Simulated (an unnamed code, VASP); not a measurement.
**AlNi in VASP and in the unnamed code**

```
CELL_PARAMETERS angstrom
1.96767 -1.96763 0.00000
2.11759 2.11756 0.00000
0.00000 0.00000 2.90044
ATOMIC_POSITIONS crystal
Al 0.00000 0.00000 0.00000
Ni 0.50000 0.50000 0.50000
```

Change from the starting cell: normal strain along x -0.0367, normal strain along y +0.0367.

Alike in both runs: task single point; functional PBE; k mesh 16 × 16 × 16; occupations gaussian, width 0.15 eV; no spin polarisation.

|  | VASP | unnamed code |
| --- | --- | --- |
| version | VASP 6.6.1 | unnamed code |
| potentials or method | VASP PAW PBE potentials, release 64 (Al, Ni) | scalar-relativistic, plane waves, PAW |
| plane-wave cutoff (eV) | 520 | 520 |
| valence electrons in the cell | 13 | 21 |

```tsv
	VASP	unnamed code	unnamed code less VASP
gap on the k mesh at the Fermi level (eV)	none	none	-
pressure (GPa)	0.4	0.5	+0.05
traceless stress, the component that is largest in VASP (GPa)	-2.81	-2.74	+0.065
```

A gap of «none» marks a metal or a gap that the smearing closes. With one functional, cell and mesh, what is left measures potentials, basis and numerics. VASP's potentials hold 13 valence electrons a cell and the unnamed code's 21, so a difference there can come from the potentials and not from the codes. The unnamed code's warnings: near symmetry operations not taken.

Run times:

- unnamed code: 28 s of wall time on 2 threads of an Arm Neoverse N1, started by `dft run input.yaml --threads 2 --pin off --max-ram 4096MiB --backend cpu --events-out ev --progress --plain --runs-dir out`.

Each run was timed once on a host shared with other jobs, which can slow it. A time includes anything else that the run computed. The unnamed code was a development build.
